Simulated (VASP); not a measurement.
# ZrC (P-3m1) in VASP: single point with PBE

Aim: the single point of ZrC with PBE.

Everything below comes from runs of VASP 6.6.1. Logs are shortened: lines on timing, memory, paths and dates and some standing lists are left out, and cuts for length are marked.

## Step 1: The cell of the first run

Symmetry: P-3m1, No. 164, trigonal system. The conventional cell has a = 3.352 Å, b = 3.352 Å, c = 5.307 Å, α = 90.00°, β = 90.00°, γ = 120.00°. Zr (site symmetry 3m) has 6 C at 2.23 to 2.47 Å and 3 Zr at 2.95 Å within 3.0 Å. Within 3.4 Å of C (site symmetry -3m) lie 6 Zr at 2.47 Å and 8 C at 2.65 to 3.35 Å. C (site symmetry -3m) has 6 Zr at 2.23 Å and 2 C at 2.65 Å within 3.0 Å.

## Step 2: Single point, PBE (strained and its atoms moved)

File INCAR:

```
SYSTEM = ZrC
  PREC = Accurate
  ENCUT = 520
  EDIFF = 1E-6
  ISMEAR = 0
  SIGMA = 0.1
  LREAL = .FALSE.
  LASPH = .TRUE.
  NELM = 80
  ALGO = Normal
  ISIF = 2
  LWAVE = .FALSE.
  LCHARG = .FALSE.
  GGA = PE
  NBANDS = 24
```

File KPOINTS:

```
Automatic mesh
0
G
  15 15 8
  0 0 0
```

File POSCAR:

```
ZrC
1.0
    3.3516603404      0.0000000000      0.0000000000
   -1.6758301702      2.9026229996      0.0000000000
    0.0000000000      0.0000000000      5.3072985728
Zr C
2 2
Direct
    0.3333333300      0.6666666700      0.2901001718
    0.6666666700      0.3333333300      0.7098998282
    0.0000000000      0.0000000000      0.0000000000
    0.0000000000      0.0000000000      0.5000000000
```

Potentials or basis: VASP PAW PBE potentials, release 64 (Zr_sv, C).

On the command line:

```
$ cat potpaw_PBE.64/Zr_sv/POTCAR potpaw_PBE.64/C/POTCAR > POTCAR
$ mpirun -np 1 vasp_std > vasp.out
```

OUTCAR:

```text
SYSTEM = ZrC
   PREC = Accurate
   ENCUT = 520
   EDIFF = 1E-6
   ISMEAR = 0
   LREAL = .FALSE.
   LASPH = .TRUE.
   NELM = 80
   ISIF = 2
   GGA = PE

 ion  position               nearest neighbor table
   1  0.333  0.667  0.290-   4 2.23   4 2.23   4 2.23   3 2.47   3 2.47   3 2.47   2 2.95   2 2.95
                             2 2.95   2 3.64   2 3.64   2 3.64
   2  0.667  0.333  0.710-   4 2.23   4 2.23   4 2.23   3 2.47   3 2.47   3 2.47   1 2.95   1 2.95
                             1 2.95   1 3.64   1 3.64   1 3.64
   3  0.000  0.000  0.000-   1 2.47   2 2.47   1 2.47   2 2.47   2 2.47   1 2.47
   4  0.000  0.000  0.500-   1 2.23   2 2.23   1 2.23   2 2.23   2 2.23   1 2.23

  LATTYP: Found a hexagonal cell.
 ALAT       =     3.3516603404
 C/A-ratio  =     1.5834834183

  Lattice vectors:

 A1 = (   3.3516603404,   0.0000000000,   0.0000000000)
 A2 = (  -1.6758301702,   2.9026229996,   0.0000000000)
 A3 = (   0.0000000000,   0.0000000000,   5.3072985728)

Analysis of symmetry for initial positions (statically):
=====================================================================
 Subroutine PRICEL returns:
 Original cell was already a primitive cell.

 Routine SETGRP: Setting up the symmetry group for a
 hexagonal supercell.

 Subroutine GETGRP returns: Found 12 space group operations
 (whereof 12 operations were pure point group operations)
 out of a pool of 24 trial point group operations.

The static configuration has the point symmetry D_3d.

Analysis of symmetry for dynamics (positions and initial velocities):
=====================================================================
 Subroutine PRICEL returns:
 Original cell was already a primitive cell.

 Routine SETGRP: Setting up the symmetry group for a
 hexagonal supercell.

 Subroutine GETGRP returns: Found 12 space group operations
 (whereof 12 operations were pure point group operations)
 out of a pool of 24 trial point group operations.

The dynamic configuration has the point symmetry D_3d.

 Subroutine INISYM returns: Found 12 space group operations
 (whereof 12 operations are pure point group operations),
 and found     1 'primitive' translations

----------------------------------------------------------------------------------------

                                     Primitive cell

  volume of cell :      51.6326

  direct lattice vectors                    reciprocal lattice vectors
     3.351660340  0.000000000  0.000000000     0.298359589  0.172257989  0.000000000
    -1.675830170  2.902623000  0.000000000     0.000000000  0.344515977  0.000000000
     0.000000000  0.000000000  5.307298573     0.000000000  0.000000000  0.188419774

  length of vectors
     3.351660340  3.351660340  5.307298573     0.344515977  0.344515977  0.188419774

  position of ions in fractional coordinates (direct lattice)
     0.333333330  0.666666670  0.290100172
     0.666666670  0.333333330  0.709899828
     0.000000000  0.000000000  0.000000000
     0.000000000  0.000000000  0.500000000

  ion indices of the primitive-cell ions
   primitive index   ion index
                 1           1
                 2           2
                 3           3
                 4           4

----------------------------------------------------------------------------------------

 KPOINTS: Automatic mesh

Automatic generation of k-mesh.
 Grid dimensions read from file:
 generate k-points for:   15   15    8

 Generating k-lattice:

  Cartesian coordinates                     Fractional coordinates (reciprocal lattice)
     0.019890639  0.011483866  0.000000000     0.066666667  0.000000000  0.000000000
     0.000000000  0.022967732  0.000000000     0.000000000  0.066666667  0.000000000
     0.000000000  0.000000000  0.023552472     0.000000000  0.000000000  0.125000000

  Length of vectors
     0.022967732  0.022967732  0.023552472

  Shift w.r.t. Gamma in fractional coordinates (k-lattice)
     0.000000000  0.000000000  0.000000000

 Subroutine IBZKPT returns following result:
 ===========================================

 Found    192 irreducible k-points:

 Following reciprocal coordinates:
            Coordinates               Weight
  0.000000  0.000000  0.000000      1.000000
  0.066667 -0.000000  0.000000      6.000000
  0.133333  0.000000  0.000000      6.000000
  0.200000  0.000000  0.000000      6.000000
  0.266667  0.000000  0.000000      6.000000
  0.333333  0.000000  0.000000      6.000000
[... 16 lines left out ...]
  0.333333  0.200000  0.000000     12.000000
  0.400000  0.200000  0.000000      6.000000
 [... further k-points ...]
   k-points           NKPTS =    192   k-points in BZ     NKDIM =    192   number of bands    NBANDS=     24
   number of dos      NEDOS =    301   number of ions     NIONS =      4
   total plane-waves  NPLWV =  31360
   dimension x,y,z NGX =    28 NGY =   28 NGZ =   40
   dimension x,y,z NGXF=    56 NGYF=   56 NGZF=   80
   ions per type =               2   2
   NGX,Y,Z   is equivalent  to a cutoff of  13.89, 13.89, 12.53 a.u.
   NGXF,Y,Z  is equivalent  to a cutoff of  27.78, 27.78, 25.06 a.u.
 SYSTEM =  ZrC
   PREC   = accura    normal or accurate (medium, high low for compatibility)
   ISTART =      0    job   : 0-new  1-cont  2-samecut
   ICHARG =      2    charge: 1-file 2-atom 10-const
   ISPIN  =      1    spin polarized calculation?
   LNONCOLLINEAR =      F non collinear calculations
   LSORBIT =      F    spin-orbit coupling
   LASPH  =      T    aspherical Exc in radial PAW
   ENCUT  =  520.0 eV  38.22 Ry    6.18 a.u.   6.23  6.23  9.87*2*pi/ulx,y,z
   NELM   =     80;   NELMIN=  2; NELMDL= -5     # of ELM steps
   EDIFF  = 0.1E-05   stopping-criterion for ELM
   LREAL  =      F    real-space projection
   EDIFFG = 0.1E-04   stopping-criterion for IOM
   NSW    =      0    number of steps for IOM
   IBRION =     -1    ionic relax: 0-MD 1-quasi-New 2-CG
   NFREE  =      0    steps in history (QN), initial steepest desc. (CG)
   ISIF   =      2    stress and relaxation
   ISYM   =      2    0-nonsym 1-usesym 2-fastsym
   POTIM  = 0.5000    time-step for ionic-motion
   TEBEG  =    0.0;   TEEND  =   0.0 temperature during run
   PSTRESS=    0.0 pullay stress
   NELECT =      32.0000    total number of electrons
   NUPDOWN=      -1.0000    fix difference up-down
   EMIN   =  10.00;   EMAX   =-10.00  energy-range for DOS
   EFERMI =   0.00;   METHOD = LEGACY
   ISMEAR =     0;   SIGMA  =   0.10  broadening in eV -4-tet -1-fermi 0-gaus
   EFERMI_NEDOS =   21; number of points for ismear=-14 and -15
   IALGO  =     38    algorithm
   IMIX   =      4    mixing-type and parameters
     AMIX     =   0.40;   BMIX     =  1.00
     AMIX_MAG =   1.60;   BMIX_MAG =  1.00
  volume/ion in A,a.u.               =      12.91        87.11
  Fermi-wavevector in a.u.,A,eV,Ry     =   1.395779  2.637641 26.506871  1.948200
  Thomas-Fermi vector in A             =   2.519198
   LORBIT       =      0    0 simple, 1 ext, 2 COOP (PROOUT), +10 PAW based schemes
   GGA     = PE    functional components
   LHFCALC =     F    Hartree Fock is set to
   AEXX    =    0.0000 exact exchange contribution
   IVDW    =     0    specifies the selected vdW correction
   LEPSILON=     F    determine dielectric tensor
   LRPA    =     F    only Hartree local field effects (RPA)
 non-spin polarized calculation
 Gauss-broadening in eV      SIGMA  =   0.10
  energy-cutoff  :      520.00
  volume of cell :       51.63
 maximum number of plane-waves:      1412
 NGX is ok and might be reduce to    28

 number of electron      32.0000000 magnetization

 Free energy of the ion-electron system (eV)
  ---------------------------------------------------
  ext. energy  EPLUGINS =         0.00000000
  ---------------------------------------------------
  free energy    TOTEN  =       -36.82618171 eV

  energy without entropy =      -36.82104271  energy(sigma->0) =      -36.82361221

 E-fermi :   9.7281     XC(G=0): -12.1254

 val. band max:        9.7200774291   @ k =  -0.2000   0.4667   0.2500
 cond. band min:       9.7355835485   @ k =  -0.0667   0.4000   0.3750
 fundamental gap:      0.0155061194
 Fermi energy:         9.7281105664

 k-point     1 :       0.0000    0.0000    0.0000
  band No.  band energies     occupation
      1     -38.4010      2.00000
      2     -38.1790      2.00000
      3     -17.0795      2.00000
      4     -16.2627      2.00000
      5     -16.2627      2.00000
      6     -16.0685      2.00000
[... 16 lines left out ...]
     23      14.4440      0.00000
     24      17.1701      0.00000

 k-point     2 :       0.0667   -0.0000    0.0000
  band No.  band energies     occupation
      1     -38.3961      2.00000
      2     -38.1783      2.00000
      3     -17.0692      2.00000
      4     -16.3021      2.00000
      5     -16.2768      2.00000
      6     -16.0917      2.00000
[... 16 lines left out ...]
     23      14.6599      0.00000
     24      16.9013      0.00000

 k-point     3 :       0.1333    0.0000    0.0000
  band No.  band energies     occupation
      1     -38.3820      2.00000
      2     -38.1768      2.00000
      3     -17.0407      2.00000
      4     -16.4054      2.00000
      5     -16.3137      2.00000
      6     -16.1552      2.00000
[... 16 lines left out ...]
     23      15.3086      0.00000
     24      16.3601      0.00000
[... 514 lines left out ...]
 k-point    23 :       0.3333    0.2000    0.0000
  band No.  band energies     occupation
      1     -38.2530      2.00000
      2     -38.1928      2.00000
      3     -16.9994      2.00000
      4     -16.8260      2.00000
      5     -16.6804      2.00000
      6     -16.3060      2.00000
[... 16 lines left out ...]
     23      16.2694      0.00000
     24      16.8424      0.00000

 k-point    24 :       0.4000    0.2000    0.0000
  band No.  band energies     occupation
      1     -38.2434      2.00000
      2     -38.1979      2.00000
      3     -17.0107      2.00000
      4     -16.8354      2.00000
      5     -16.6836      2.00000
      6     -16.3208      2.00000
[... 16 lines left out ...]
     23      16.3321      0.00000
     24      16.9421      0.00000

 [... further k-points ...]

------------------------ aborting loop because EDIFF is reached ----------------------------------------

  FORCE on cell =-STRESS in cart. coord.  units (eV):
  Direction    XX          YY          ZZ          XY          YZ          ZX
  --------------------------------------------------------------------------------------
  -------------------------------------------------------------------------------------
  Total        4.5213638      4.5213638      2.0576187      0.0000000      0.0000000      0.0000000
  in kB      140.2994226    140.2994226     63.8485930      0.0000000      0.0000000      0.0000000
  external PRESSURE =     114.8158127 kB  Pullay stress =       0.0000000 kB

 VOLUME and BASIS-vectors are now :
 -----------------------------------------------------------------------------
  energy-cutoff  :      520.00
  volume of cell :       51.63
      direct lattice vectors                 reciprocal lattice vectors
     3.351660340  0.000000000  0.000000000     0.298359589  0.172257989  0.000000000
    -1.675830170  2.902623000  0.000000000     0.000000000  0.344515977  0.000000000
     0.000000000  0.000000000  5.307298573     0.000000000  0.000000000  0.188419774

 POSITION                                       TOTAL-FORCE (eV/Angst)
 -----------------------------------------------------------------------------------
     -0.00000      1.93508      1.53965         0.000000      0.000000     -6.635584
      1.67583      0.96754      3.76765        -0.000000     -0.000000      6.635584
      0.00000      0.00000      0.00000        -0.000000      0.000000      0.000000
      0.00000      0.00000      2.65365        -0.000000      0.000000      0.000000
 -----------------------------------------------------------------------------------
    total drift:                               -0.000000     -0.000000     -0.000000

  FREE ENERGIE OF THE ION-ELECTRON SYSTEM (eV)
  ---------------------------------------------------
  free  energy   TOTEN  =       -36.8261817069 eV

  energy  without entropy=      -36.8210427088  energy(sigma->0) =      -36.82361221
```

Wall time 4.7 min (1 thread of Intel Xeon Platinum 8259CL at 2.50GHz (Skylake/Cascade Lake), shared host); peak memory 0.32 GiB.

Results:

- Free energy: -36.8262 eV
- Pressure: 11.5 GPa
- Largest force: 6.636 eV/Å
- Band gap on the k mesh: zero (bands 16 and 17 overlap by 1.04 eV)

Forces on the atoms (eV/Å):
```
Zr   0.000  0.000 -6.636
Zr   0.000  0.000  6.636
C    0.000  0.000  0.000
C    0.000  0.000  0.000
```

Stress tensor (GPa, compression positive):
```
14.03  0.00  0.00
 0.00 14.03  0.00
 0.00  0.00  6.38
```

Caveat: the cell differs from its parent crystal (strained and its atoms moved); the stress differs along the axes, from 6 to 14 GPa; forces of over 1 eV/Å act on the atoms, so gaps and moduli don't describe the material at rest.
